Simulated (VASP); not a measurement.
Here is a VASP 6.6.1 calculation.

The input INCAR:

```
PREC = Accurate
ENCUT = 600
EDIFF = 1E-7
ISMEAR = 1
SIGMA = 0.1
LREAL = False
LASPH = True
NELM = 120
ALGO = Normal
ISIF = 3
LWAVE = False
LCHARG = False
GGA = PE
IVDW = 13
IBRION = 2
NSW = 80
EDIFFG = -0.005
GGA_COMPAT = False
NELMIN = 4
```

File KPOINTS:

```
Automatic mesh
0
Gamma
  14 14 14
```

File POSCAR:

```
Cu
1.0
    0.0000000000      1.8075000000      1.8075000000
    1.8075000000      0.0000000000      1.8075000000
    1.8075000000      1.8075000000      0.0000000000
Cu
1
Direct
    0.0000000000      0.0000000000      0.0000000000
```

Potentials or basis: VASP PAW PBE potentials, release 64 (Cu).

Run with:

```console
$ cat potpaw_PBE.64/Cu/POTCAR > POTCAR
$ mpirun -np 1 vasp_std > vasp.out
```

Question: What does it give for the band gap on the k mesh?

Answer: Zero (an odd number of electrons rules out a gap without spin polarisation).

Question: What does it give for the space group after relaxing (to 0.1 Å)?

Answer: Fm-3m (No. 225).

Question: What does it give for the relaxed cell?

Answer: a = 2.530 Å, b = 2.530 Å, c = 2.530 Å, α = 60.00°, β = 60.00°, γ = 60.00°.

Final structure:
```
CELL_PARAMETERS angstrom
0.00000 1.78887 1.78887
1.78887 0.00000 1.78887
1.78887 1.78887 0.00000
ATOMIC_POSITIONS crystal
Cu 0.00000 0.00000 0.00000
```

Time and hardware: the PBE+D4 cell relaxation behind this took 46 s of wall time on one MPI rank of Intel Xeon 8259CL. The host was shared, so the time is rough.
